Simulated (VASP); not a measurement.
# La3NO2 (P-4m2) in VASP: single point with PBE

Aim: the single point of La3NO2 with PBE.

Program: VASP 6.6.1. These are calculated values, not measurements. Logs are shortened: lines on timing, memory, paths and dates and some standing lists are left out, and cuts for length are marked.

## Step 1: The cell of the first run

It takes space group P-4m2 (No. 115, tetragonal). Conventional cell: a = 3.534 Å, b = 3.534 Å, c = 10.331 Å, α = 90.00°, β = 90.00°, γ = 90.00°. La (site symmetry 2mm) has 5 O at 2.37 to 2.55 Å within 3.1 Å. Within 3.3 Å of La (site symmetry -4m2) lie 4 N at 2.50 Å. N (site symmetry -4m2) has 4 La at 2.50 Å within 3.3 Å. O (site symmetry 2mm) has 5 La at 2.37 to 2.55 Å and 4 O at 3.11 Å within 3.2 Å.

The cell was generated, and may not be a known phase.

## Step 2: Single point, PBE

Contents of INCAR:

```
SYSTEM = La3NO2
ALGO = Normal ; EDIFF = 1E-6
ENCUT = 600 ; GGA = PE
GGA_COMPAT = .False. ; ISIF = 2
ISMEAR = 0 ; LASPH = .True.
LCHARG = .False. ; LMAXMIX = 6
LREAL = .False. ; LWAVE = .False.
NBANDS = 34 ; NELM = 200
PREC = Accurate ; SIGMA = 0.2
```

Contents of KPOINTS:

```
k-points
0
Gamma
  4 4 2
  0 0 0
```

Contents of POSCAR:

```
La3NO2
1.0
    3.5339732134      0.0000000000      0.0000000000
    0.0000000000      3.5339732134      0.0000000000
    0.0000000000      0.0000000000     10.3308462001
La N O
3 1 2
Direct
    0.5000000000      0.0000000000      0.6400865612
    0.0000000000      0.5000000000      0.3599134388
    0.5000000000      0.5000000000      0.0000000000
    0.0000000000      0.0000000000      0.0000000000
    0.5000000000      0.0000000000      0.4105337199
    0.0000000000      0.5000000000      0.5894662801
```

Potentials or basis: VASP PAW PBE potentials, release 64 (La, N, O).

Launch:

```sh
cat potpaw_PBE.64/La/POTCAR potpaw_PBE.64/N/POTCAR potpaw_PBE.64/O/POTCAR > POTCAR
mpirun -np 1 vasp_std > vasp.out
```

OUTCAR:

```text
SYSTEM = La3NO2
   EDIFF = 1E-6
   ENCUT = 600
   GGA = PE
   ISIF = 2
   ISMEAR = 0
   LASPH = .True.
   LREAL = .False.
   NELM = 200
   PREC = Accurate

 ion  position               nearest neighbor table
   1  0.500  0.000  0.640-   5 2.37   6 2.55   6 2.55   6 2.55   6 2.55
   2  0.000  0.500  0.360-   6 2.37   5 2.55   5 2.55   5 2.55   5 2.55
   3  0.500  0.500  0.000-   4 2.50   4 2.50   4 2.50   4 2.50
   4  0.000  0.000  0.000-   3 2.50   3 2.50   3 2.50   3 2.50
   5  0.500  0.000  0.411-   1 2.37   2 2.55   2 2.55   2 2.55   2 2.55
   6  0.000  0.500  0.589-   2 2.37   1 2.55   1 2.55   1 2.55   1 2.55

  LATTYP: Found a simple tetragonal cell.
 ALAT       =     3.5339732134
 C/A-ratio  =     2.9232949930

  Lattice vectors:

 A1 = (   3.5339732134,   0.0000000000,   0.0000000000)
 A2 = (   0.0000000000,   3.5339732134,   0.0000000000)
 A3 = (   0.0000000000,   0.0000000000,  10.3308462001)

Analysis of symmetry for initial positions (statically):
=====================================================================
 Subroutine PRICEL returns:
 Original cell was already a primitive cell.

 Routine SETGRP: Setting up the symmetry group for a
 simple tetragonal supercell.

 Subroutine GETGRP returns: Found  8 space group operations
 (whereof  8 operations were pure point group operations)
 out of a pool of 16 trial point group operations.

The static configuration has the point symmetry D_2d.

Analysis of symmetry for dynamics (positions and initial velocities):
=====================================================================
 Subroutine PRICEL returns:
 Original cell was already a primitive cell.

 Routine SETGRP: Setting up the symmetry group for a
 simple tetragonal supercell.

 Subroutine GETGRP returns: Found  8 space group operations
 (whereof  8 operations were pure point group operations)
 out of a pool of 16 trial point group operations.

The dynamic configuration has the point symmetry D_2d.

 Subroutine INISYM returns: Found  8 space group operations
 (whereof  8 operations are pure point group operations),
 and found     1 'primitive' translations

----------------------------------------------------------------------------------------

                                     Primitive cell

  volume of cell :     129.0216

  direct lattice vectors                    reciprocal lattice vectors
     3.533973213  0.000000000  0.000000000     0.282967623  0.000000000  0.000000000
     0.000000000  3.533973213  0.000000000     0.000000000  0.282967623  0.000000000
     0.000000000  0.000000000 10.330846200     0.000000000  0.000000000  0.096797492

  length of vectors
     3.533973213  3.533973213 10.330846200     0.282967623  0.282967623  0.096797492

  position of ions in fractional coordinates (direct lattice)
     0.500000000  0.000000000  0.640086561
     0.000000000  0.500000000  0.359913439
     0.500000000  0.500000000  0.000000000
     0.000000000  0.000000000  0.000000000
     0.500000000  0.000000000  0.410533720
     0.000000000  0.500000000  0.589466280

  ion indices of the primitive-cell ions
   primitive index   ion index
                 1           1
                 2           2
                 3           3
                 4           4
                 5           5
                 6           6

----------------------------------------------------------------------------------------

 KPOINTS: k-points

Automatic generation of k-mesh.
 Grid dimensions read from file:
 generate k-points for:    4    4    2

 Generating k-lattice:

  Cartesian coordinates                     Fractional coordinates (reciprocal lattice)
     0.070741906  0.000000000  0.000000000     0.250000000  0.000000000  0.000000000
     0.000000000  0.070741906  0.000000000     0.000000000  0.250000000  0.000000000
     0.000000000  0.000000000  0.048398746     0.000000000  0.000000000  0.500000000

  Length of vectors
     0.070741906  0.070741906  0.048398746

  Shift w.r.t. Gamma in fractional coordinates (k-lattice)
     0.000000000  0.000000000  0.000000000

 Subroutine IBZKPT returns following result:
 ===========================================

 Found     12 irreducible k-points:

 Following reciprocal coordinates:
            Coordinates               Weight
  0.000000  0.000000  0.000000      1.000000
  0.250000  0.000000  0.000000      4.000000
  0.500000  0.000000  0.000000      2.000000
  0.250000  0.250000  0.000000      4.000000
  0.500000  0.250000  0.000000      4.000000
  0.500000  0.500000  0.000000      1.000000
  0.000000  0.000000  0.500000      1.000000
  0.250000  0.000000  0.500000      4.000000
  0.500000  0.000000  0.500000      2.000000
  0.250000  0.250000  0.500000      4.000000
  0.500000  0.250000  0.500000      4.000000
  0.500000  0.500000  0.500000      1.000000
   k-points           NKPTS =     12   k-points in BZ     NKDIM =     12   number of bands    NBANDS=     34
   number of dos      NEDOS =    301   number of ions     NIONS =      6
   total plane-waves  NPLWV =  65856
   dimension x,y,z NGX =    28 NGY =   28 NGZ =   84
   dimension x,y,z NGXF=    56 NGYF=   56 NGZF=  168
   ions per type =               3   1   2
   NGX,Y,Z   is equivalent  to a cutoff of  13.17, 13.17, 13.52 a.u.
   NGXF,Y,Z  is equivalent  to a cutoff of  26.34, 26.34, 27.03 a.u.
 SYSTEM =  La3NO2
   PREC   = accura    normal or accurate (medium, high low for compatibility)
   ISTART =      0    job   : 0-new  1-cont  2-samecut
   ICHARG =      2    charge: 1-file 2-atom 10-const
   ISPIN  =      1    spin polarized calculation?
   LNONCOLLINEAR =      F non collinear calculations
   LSORBIT =      F    spin-orbit coupling
   LASPH  =      T    aspherical Exc in radial PAW
   ENCUT  =  600.0 eV  44.10 Ry    6.64 a.u.   7.06  7.06 20.63*2*pi/ulx,y,z
   NELM   =    200;   NELMIN=  2; NELMDL= -5     # of ELM steps
   EDIFF  = 0.1E-05   stopping-criterion for ELM
   LREAL  =      F    real-space projection
   EDIFFG = 0.1E-04   stopping-criterion for IOM
   NSW    =      0    number of steps for IOM
   IBRION =     -1    ionic relax: 0-MD 1-quasi-New 2-CG
   NFREE  =      0    steps in history (QN), initial steepest desc. (CG)
   ISIF   =      2    stress and relaxation
   ISYM   =      2    0-nonsym 1-usesym 2-fastsym
   POTIM  = 0.5000    time-step for ionic-motion
   TEBEG  =    0.0;   TEEND  =   0.0 temperature during run
   PSTRESS=    0.0 pullay stress
   NELECT =      50.0000    total number of electrons
   NUPDOWN=      -1.0000    fix difference up-down
   EMIN   =  10.00;   EMAX   =-10.00  energy-range for DOS
   EFERMI =   0.00;   METHOD = LEGACY
   ISMEAR =     0;   SIGMA  =   0.20  broadening in eV -4-tet -1-fermi 0-gaus
   EFERMI_NEDOS =   21; number of points for ismear=-14 and -15
   IALGO  =     38    algorithm
   IMIX   =      4    mixing-type and parameters
     AMIX     =   0.40;   BMIX     =  1.00
     AMIX_MAG =   1.60;   BMIX_MAG =  1.00
  volume/ion in A,a.u.               =      21.50       145.11
  Fermi-wavevector in a.u.,A,eV,Ry     =   1.193559  2.255500 19.382642  1.424584
  Thomas-Fermi vector in A             =   2.329571
   LORBIT       =      0    0 simple, 1 ext, 2 COOP (PROOUT), +10 PAW based schemes
   GGA     = PE    functional components
   LHFCALC =     F    Hartree Fock is set to
   AEXX    =    0.0000 exact exchange contribution
   IVDW    =     0    specifies the selected vdW correction
   LEPSILON=     F    determine dielectric tensor
   LRPA    =     F    only Hartree local field effects (RPA)
 non-spin polarized calculation
 Gauss-broadening in eV      SIGMA  =   0.20
  energy-cutoff  :      600.00
  volume of cell :      129.02
 maximum number of plane-waves:      4332
   NGX = 15   NGY = 15   NGZ = 41

 number of electron      50.0000001 magnetization

 Free energy of the ion-electron system (eV)
  ---------------------------------------------------
  ext. energy  EPLUGINS =         0.00000000
  ---------------------------------------------------
  free energy    TOTEN  =       -45.14797133 eV

  energy without entropy =      -45.08270060  energy(sigma->0) =      -45.11533596

 E-fermi :   7.8955     XC(G=0):  -9.7898

 val. band max:        7.8943963613   @ k =   0.5000   0.5000   0.5000
 cond. band min:       8.0901503612   @ k =   0.5000   0.2500   0.5000
 fundamental gap:      0.1957539999
 Fermi energy:         7.8955243579

 k-point     1 :       0.0000    0.0000    0.0000
  band No.  band energies     occupation
      1     -25.6256      2.00000
      2     -25.4614      2.00000
      3     -23.8091      2.00000
      4     -12.3741      2.00000
      5     -11.5319      2.00000
      6      -8.9751      2.00000
[... 26 lines left out ...]
     33       9.4950      0.00000
     34       9.6083      0.00000

 k-point     2 :       0.2500    0.0000    0.0000
  band No.  band energies     occupation
      1     -25.5252      2.00000
      2     -25.4064      2.00000
      3     -23.7333      2.00000
      4     -12.6129      2.00000
      5     -12.2247      2.00000
      6      -9.3493      2.00000
[... 26 lines left out ...]
     33       9.5429      0.00000
     34       9.5601      0.00000

 k-point     3 :       0.5000    0.0000    0.0000
  band No.  band energies     occupation
      1     -25.3860      2.00000
      2     -25.3852      2.00000
      3     -23.6552      2.00000
      4     -12.8573      2.00000
      5     -12.8458      2.00000
      6      -9.3287      2.00000
[... 26 lines left out ...]
     33       9.5167      0.00000
     34       9.6773      0.00000
[... 260 lines left out ...]
 k-point    11 :       0.5000    0.2500    0.5000
  band No.  band energies     occupation
      1     -25.3200      2.00000
      2     -25.3195      2.00000
      3     -23.5875      2.00000
      4     -12.4926      2.00000
      5     -12.4837      2.00000
      6      -9.4445      2.00000
[... 26 lines left out ...]
     33       9.5255      0.00000
     34       9.5575      0.00000

 k-point    12 :       0.5000    0.5000    0.5000
  band No.  band energies     occupation
      1     -25.2522      2.00000
      2     -25.2522      2.00000
      3     -23.5181      2.00000
      4     -11.9512      2.00000
      5     -11.9512      2.00000
      6     -10.0849      2.00000
[... 26 lines left out ...]
     33       9.4346      0.00000
     34       9.4624      0.00000

------------------------ aborting loop because EDIFF is reached ----------------------------------------

  FORCE on cell =-STRESS in cart. coord.  units (eV):
  Direction    XX          YY          ZZ          XY          YZ          ZX
  --------------------------------------------------------------------------------------
  -------------------------------------------------------------------------------------
  Total       -0.0041708     -0.0041708     -0.1488587      0.0000000      0.0000000     -0.0000000
  in kB       -0.0517926     -0.0517926     -1.8485128      0.0000000      0.0000000     -0.0000000
  external PRESSURE =      -0.6506993 kB  Pullay stress =       0.0000000 kB

 VOLUME and BASIS-vectors are now :
 -----------------------------------------------------------------------------
  energy-cutoff  :      600.00
  volume of cell :      129.02
      direct lattice vectors                 reciprocal lattice vectors
     3.533973213  0.000000000  0.000000000     0.282967623  0.000000000  0.000000000
     0.000000000  3.533973213  0.000000000     0.000000000  0.282967623  0.000000000
     0.000000000  0.000000000 10.330846200     0.000000000  0.000000000  0.096797492

 POSITION                                       TOTAL-FORCE (eV/Angst)
 -----------------------------------------------------------------------------------
      1.76699      0.00000      6.61264        -0.000000      0.000000     -0.014108
      0.00000      1.76699      3.71821        -0.000000      0.000000      0.014108
      1.76699      1.76699      0.00000        -0.000000     -0.000000      0.000000
      0.00000      0.00000      0.00000         0.000000      0.000000      0.000000
      1.76699      0.00000      4.24116        -0.000000      0.000000     -0.035426
      0.00000      1.76699      6.08969        -0.000000      0.000000      0.035426
 -----------------------------------------------------------------------------------
    total drift:                                0.000000      0.000000      0.000000

  FREE ENERGIE OF THE ION-ELECTRON SYSTEM (eV)
  ---------------------------------------------------
  free  energy   TOTEN  =       -45.1479713257 eV

  energy  without entropy=      -45.0827006021  energy(sigma->0) =      -45.11533596
```

It used 110 s of CPU time on 1 thread of Intel Xeon 8481C (shared host).

Results:

- Free energy: -45.1480 eV
- Pressure: -0.1 GPa
- Largest force: 0.035 eV/Å
- Band gap on the k mesh: zero (bands 25 and 26 overlap by 1.23 eV)

Forces on the atoms (eV/Å):
```
La   0.000  0.000 -0.014
La   0.000  0.000  0.014
La   0.000  0.000  0.000
N    0.000  0.000  0.000
O    0.000  0.000 -0.035
O    0.000  0.000  0.035
```

Caveat: the k points lie up to 0.44 Å⁻¹ apart, too coarse for converged energies and pressures of a metal; spin-orbit coupling is left out, which moves the levels of the heavy elements.

The gap in the log of VASP goes by the Fermi energy; the results here count the filled bands.